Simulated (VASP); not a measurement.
Crystal: ZrC.

```
Zr C
1.0
     0.00000    2.33456    2.33456
     2.33456    0.00000    2.33456
     2.33456    2.33456    0.00000
Zr C
1 1
Cartesian
  0.0000 0.0000 0.0000
  2.3346 2.3346 2.3346
```

Base run:

* Program: VASP 6.6.1
* Functional: PBEsol
* Potentials or basis: VASP PAW PBE potentials, release 64 (Zr_sv, C)
* Cutoff: 600 eV
* k mesh: 16 × 16 × 16
* Occupations: gaussian, width 0.1 eV
* Spin: no spin polarisation

Its results: band gap on the k mesh zero (bands 8 and 9 overlap by 1.33 eV); pressure 0.3 GPa.

Task: The run is repeated on the same cell with these changes: functional from PBEsol to r2SCAN; cutoff from 600 eV to 660 eV. What comes out?

Result: Band gap on the k mesh zero (bands 8 and 9 overlap by 1.33 eV); pressure 6.7 GPa.

Caveats: the PAW data sets were made with another functional, which shifts forces and pressure a little; the cell stands under pressure (at least some runs).

Wall-clock times with 2 atoms in the input: PBEsol single point, 59 s; r2SCAN single point, 4.8 min. They ran on one MPI rank of Intel Xeon 8259CL. Launch command: `mpirun -np 1 vasp_std > vasp.out`. This isn't a like-for-like benchmark. The hosts were shared with other jobs, which can slow a run.
